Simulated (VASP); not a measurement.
# Ca4F in VASP: notebook

Ca4F is run at these levels: PBEsol; tasks: single point, relaxation of the atoms.

Program: VASP 6.6.1. These are calculated values, not measurements. Logs are shortened: lines on timing, memory, paths and dates and some standing lists are left out, and cuts for length are marked.

## 1. The cell of the first run

The cell holds a slab with vacuum, 5 atoms: a = 4.323 Å, b = 4.323 Å, c = 25.485 Å, α = 90.00°, β = 90.00°, γ = 90.00°.

## 2. Single point, PBEsol

INCAR

```
SYSTEM = Ca4F
PREC = Accurate ; ENCUT = 1010
EDIFF = 1E-6 ; ISMEAR = 0
SIGMA = 0.1 ; LREAL = .FALSE.
LASPH = .TRUE. ; NELM = 120
ALGO = Normal ; ISIF = 2
LWAVE = .FALSE. ; LCHARG = .FALSE.
LDIPOL = .TRUE. ; IDIPOL = 3
DIPOL = 0.5 0.5 0.506 ; GGA = PS
NBANDS = 32 ; GGA_COMPAT = .FALSE.
NELMDL = -8
```

KPOINTS

```
Automatic mesh
0
G
  7 7 1
  0 0 0
```

POSCAR

```
Ca4F
1.0
    4.3230137468      0.0000000000      0.0000000000
    0.0000000000      4.3230137468      0.0000000000
    0.0000000000      0.0000000000     25.4845206202
Ca F
4 1
Direct
    0.5000000000      0.5000000000      0.3335358011
    0.0000000000      0.0000000000      0.4183522630
    0.5000000000      0.5000000000      0.5001818383
    0.0000000000      0.0000000000      0.6027225985
    0.0000000000      0.0000000000      0.6768723994
```

Potentials or basis: VASP PAW PBE potentials, release 64 (Ca_sv, F_h).

Started as:

```
cat potpaw_PBE.64/Ca_sv/POTCAR potpaw_PBE.64/F_h/POTCAR > POTCAR
mpirun -np 1 vasp_std > vasp.out
```

OUTCAR:

```text
SYSTEM = Ca4F
   PREC = Accurate
   ENCUT = 1010
   EDIFF = 1E-6
   ISMEAR = 0
   LREAL = .FALSE.
   LASPH = .TRUE.
   NELM = 120
   ISIF = 2
   GGA = PS
   NELMDL = -8

 ion  position               nearest neighbor table
   1  0.500  0.500  0.334-
   2  0.000  0.000  0.418-
   3  0.500  0.500  0.500-
   4  0.000  0.000  0.603-   5 1.89
   5  0.000  0.000  0.677-   4 1.89

  LATTYP: Found a simple tetragonal cell.
 ALAT       =     4.3230137468
 C/A-ratio  =     5.8950820221

  Lattice vectors:

 A1 = (   4.3230137468,   0.0000000000,   0.0000000000)
 A2 = (   0.0000000000,   4.3230137468,   0.0000000000)
 A3 = (   0.0000000000,   0.0000000000,  25.4845206202)

Analysis of symmetry for initial positions (statically):
=====================================================================
 Subroutine PRICEL returns:
 Original cell was already a primitive cell.

 Routine SETGRP: Setting up the symmetry group for a
 simple tetragonal supercell.

 Subroutine GETGRP returns: Found  8 space group operations
 (whereof  8 operations were pure point group operations)
 out of a pool of 16 trial point group operations.

The static configuration has the point symmetry C_4v.

Analysis of symmetry for dynamics (positions and initial velocities):
=====================================================================
 Subroutine PRICEL returns:
 Original cell was already a primitive cell.

 Routine SETGRP: Setting up the symmetry group for a
 simple tetragonal supercell.

 Subroutine GETGRP returns: Found  8 space group operations
 (whereof  8 operations were pure point group operations)
 out of a pool of 16 trial point group operations.

The dynamic configuration has the point symmetry C_4v.

 Subroutine INISYM returns: Found  8 space group operations
 (whereof  8 operations are pure point group operations),
 and found     1 'primitive' translations

----------------------------------------------------------------------------------------

                                     Primitive cell

  volume of cell :     476.2661

  direct lattice vectors                    reciprocal lattice vectors
     4.323013747  0.000000000  0.000000000     0.231320106  0.000000000  0.000000000
[... 81 lines left out ...]
   IBRION =     -1    ionic relax: 0-MD 1-quasi-New 2-CG
   NFREE  =      0    steps in history (QN), initial steepest desc. (CG)
   ISIF   =      2    stress and relaxation
   ISYM   =      2    0-nonsym 1-usesym 2-fastsym
   POTIM  = 0.5000    time-step for ionic-motion
   TEBEG  =    0.0;   TEEND  =   0.0 temperature during run
   PSTRESS=    0.0 pullay stress
   NELECT =      47.0000    total number of electrons
   NUPDOWN=      -1.0000    fix difference up-down
   EMIN   =  10.00;   EMAX   =-10.00  energy-range for DOS
   EFERMI =   0.00;   METHOD = LEGACY
   ISMEAR =     0;   SIGMA  =   0.10  broadening in eV -4-tet -1-fermi 0-gaus
   EFERMI_NEDOS =   21; number of points for ismear=-14 and -15
   IALGO  =     38    algorithm
   IMIX   =      4    mixing-type and parameters
     AMIX     =   0.40;   BMIX     =  1.00
     AMIX_MAG =   1.60;   BMIX_MAG =  1.00
  volume/ion in A,a.u.               =      95.25       642.80
  Fermi-wavevector in a.u.,A,eV,Ry     =   0.756527  1.429628  7.787057  0.572333
  Thomas-Fermi vector in A             =   1.854667
   LORBIT       =      0    0 simple, 1 ext, 2 COOP (PROOUT), +10 PAW based schemes
   GGA     = PS    functional components
   LHFCALC =     F    Hartree Fock is set to
   AEXX    =    0.0000 exact exchange contribution
   IVDW    =     0    specifies the selected vdW correction
   LEPSILON=     F    determine dielectric tensor
   LRPA    =     F    only Hartree local field effects (RPA)
 non-spin polarized calculation
 Gauss-broadening in eV      SIGMA  =   0.10
  energy-cutoff  :     1010.00
  volume of cell :      476.27
 maximum number of plane-waves:     34784
 NGX is ok and might be reduce to    48

 dipolmoment           0.000000      0.000000     -0.000063 electrons x Angstroem

 number of electron      46.9999998 magnetization

 dipolmoment           0.000000      0.000000      0.470319 electrons x Angstroem

 Free energy of the ion-electron system (eV)
  ---------------------------------------------------
  ext. energy  EPLUGINS =         0.00000000
  ---------------------------------------------------
  free energy    TOTEN  =       -13.51284435 eV

  energy without entropy =      -13.49486202  energy(sigma->0) =      -13.50385318

 E-fermi :  -2.4612     XC(G=0):  -3.5393

 val. band max:       -2.4857508160   @ k =   0.4286   0.4286   0.0000
 cond. band min:      -2.4601072542   @ k =   0.0000   0.0000   0.0000
 fundamental gap:      0.0256435618
 Fermi energy:        -2.4611763510

 k-point     1 :       0.0000    0.0000    0.0000
  band No.  band energies     occupation
      1     -44.9934      2.00000
      2     -44.4834      2.00000
      3     -44.1921      2.00000
      4     -43.1610      2.00000
      5     -26.0766      2.00000
      6     -26.0135      2.00000
[... 339 lines left out ...]
     31      -0.9425      0.00000
     32      -0.8305      0.00000

------------------------ aborting loop because EDIFF is reached ----------------------------------------

 vacuum level on the upper side and lower side of the slab       (xc-potential included)         2.235        -2.251

  FORCE on cell =-STRESS in cart. coord.  units (eV):
  Direction    XX          YY          ZZ          XY          YZ          ZX
  --------------------------------------------------------------------------------------
  -------------------------------------------------------------------------------------
  Total       -0.6357632     -0.6357632      0.4267927      0.0000000     -0.0000000      0.0000000
  in kB       -2.1387313     -2.1387313      1.4357467      0.0000000     -0.0000000      0.0000000
  external PRESSURE =      -0.9472387 kB  Pullay stress =       0.0000000 kB

 VOLUME and BASIS-vectors are now :
 -----------------------------------------------------------------------------
  energy-cutoff  :     1010.00
  volume of cell :      476.27
      direct lattice vectors                 reciprocal lattice vectors
     4.323013747  0.000000000  0.000000000     0.231320106  0.000000000  0.000000000
     0.000000000  4.323013747  0.000000000     0.000000000  0.231320106  0.000000000
     0.000000000  0.000000000 25.484520620     0.000000000  0.000000000  0.039239506

 POSITION                                       TOTAL-FORCE (eV/Angst)
 -----------------------------------------------------------------------------------
      2.16151      2.16151      8.50000        -0.000000     -0.000000      0.006988
      0.00000      0.00000     10.66151         0.000000      0.000000     -0.026128
      2.16151      2.16151     12.74689        -0.000000     -0.000000      0.008120
      0.00000      0.00000     15.36010        -0.000000     -0.000000     -0.172780
      0.00000      0.00000     17.24977        -0.000000     -0.000000      0.183798
 -----------------------------------------------------------------------------------
    total drift:                                0.000000      0.000000     -0.000123

  FREE ENERGIE OF THE ION-ELECTRON SYSTEM (eV)
  ---------------------------------------------------
  free  energy   TOTEN  =       -13.5128443461 eV

  energy  without entropy=      -13.4948620156  energy(sigma->0) =      -13.50385318

 vacuum level on the upper side and lower side of the slab         4.814         0.261
```

stdout:

```text
POSCAR found type information on POSCAR CaF
 POSCAR found :  2 types and       5 ions
 scaLAPACK will be used
 -----------------------------------------------------------------------------
|                                                                             |
|                                                                             |
|     You enforced a specific xc type in the INCAR file but a different       |
|     I HOPE YOU KNOW WHAT YOU ARE DOING!                                     |
|                                                                             |
 -----------------------------------------------------------------------------

 LDA part: xc-table for (Slater+PW92), standard interpolation
 POSCAR, INCAR and KPOINTS ok, starting setup
 FFT: planning ... GRIDC
 FFT: planning ... GRID_SOFT
 FFT: planning ... GRID
 WAVECAR not read
 entering main loop
```

It took 27 min on 1 thread of AMD EPYC 7R43 (Zen 3), shared host; peak memory 1.2 GiB.

Results:

```yaml
Free_energy: -13.5128 eV
Largest_force: 0.184 eV/Å
Band_gap_on_the_k_mesh: zero (an odd number of electrons rules out a gap without spin polarisation)
```

Forces on the atoms (eV/Å):
```
Ca   0.000  0.000  0.007
Ca   0.000  0.000 -0.026
Ca   0.000  0.000  0.008
Ca   0.000  0.000 -0.173
F    0.000  0.000  0.184
```

Levels at points of the mesh, in eV from the Fermi level:
```
           k point  band 20  band 21  band 22  band 23  band 24  band 25  band 26  band 27
(0.00, 0.00, 0.00)    -3.05    -3.05    -2.47    -1.13     0.00     0.22     0.80     1.09
```

Caveat: the PAW data sets were made with another functional, which shifts forces and pressure a little.

## 3. Relaxation of the atoms, PBEsol

INCAR

```
  ALGO = Normal
  DIPOL = 0.5 0.5 0.504
  EDIFF = 1E-6
  EDIFFG = -0.03
  ENCUT = 520
  GGA = PS
  IBRION = 2
  IDIPOL = 3
  ISIF = 2
  ISMEAR = 0
  LASPH = True
  LCHARG = False
  LDIPOL = True
  LREAL = False
  LWAVE = False
  NELM = 60
  NSW = 90
  PREC = Accurate
  SIGMA = 0.1
```

KPOINTS

```
k-points
0
Gamma
  7 7 1
```

POSCAR

```
Ca4F
1.0
    4.3230137468      0.0000000000      0.0000000000
    0.0000000000      4.3230137468      0.0000000000
    0.0000000000      0.0000000000     25.4845206202
Ca F
4 1
Selective dynamics
Direct
    0.5000000000      0.5000000000      0.3335358011  F F F
    0.0000000000      0.0000000000      0.4183522630  F F F
    0.5000000000      0.5000000000      0.5001028185  T T T
    0.0000000000      0.0000000000      0.5868894074  T T T
    0.0000000000      0.0000000000      0.6787098515  T T T
```

Potentials or basis: VASP PAW PBE potentials, release 64 (Ca_sv, F).

Started as:

```
cat potpaw_PBE.64/Ca_sv/POTCAR potpaw_PBE.64/F/POTCAR > POTCAR
mpirun -np 1 vasp_std > vasp.out
```

It took 36 min on 1 thread of Intel Xeon 8481C, shared host; peak memory 0.57 GiB.

Results (log left out):

```
Free energy               : -13.4944 eV
Energy gained by relaxing : 237.1 meV/atom
Ionic steps               : 22
Band gap on the k mesh    : zero (an odd number of electrons rules out a gap without spin polarisation)
```

Step by step:
```csv
step,energy change (eV),largest force on free atoms (eV/Å),pressure (GPa)
1,0.0000,3.8948,-0.79
2,-1.1038,1.6253,-0.33
3,-1.1708,0.4386,0.03
4,-1.1736,0.1327,-0.05
5,-1.1734,0.2018,-0.01
6,-1.1742,0.2237,-0.07
7,-1.1744,0.1442,-0.05
8,-1.1757,0.1267,-0.05
9,-1.1785,0.0755,-0.06
10,-1.1783,0.0966,-0.06
11,-1.1793,0.0358,-0.06
12,-1.1796,0.0352,-0.06
13,-1.1803,0.0692,-0.06
14,-1.1814,0.1337,-0.06
15,-1.1824,0.2686,-0.06
16,-1.1824,0.2672,-0.06
17,-1.1825,0.2635,-0.07
18,-1.1826,0.2546,-0.07
19,-1.1829,0.2395,-0.07
20,-1.1835,0.2102,-0.09
21,-1.1844,0.1439,-0.11
22,-1.1853,0.0223,-0.16
```

Final structure:
```yaml
crystal:
  lattice:
    - [4.32301, 0.00000, 0.00000]
    - [0.00000, 4.32301, 0.00000]
    - [0.00000, 0.00000, 25.48452]
  atoms:
    - { symbol: Ca, position: [0.50000, 0.50000, 0.33354] }
    - { symbol: Ca, position: [0.00000, 0.00000, 0.41835] }
    - { symbol: Ca, position: [0.50000, 0.50000, 0.50105] }
    - { symbol: Ca, position: [0.00000, 0.00000, 0.60323] }
    - { symbol: F, position: [0.00000, 0.00000, 0.67773] }
```

Levels at points of the mesh, in eV from the Fermi level:
```tsv
k point	band 21	band 22	band 23	band 24	band 25	band 26
(0.00, 0.00, 0.00)	-2.96	-2.47	-1.13	0.00	0.23	0.80
```

Caveat: the PAW data sets were made with another functional, which shifts forces and pressure a little.

The gap in the log of VASP goes by the Fermi energy; the results here count the filled bands.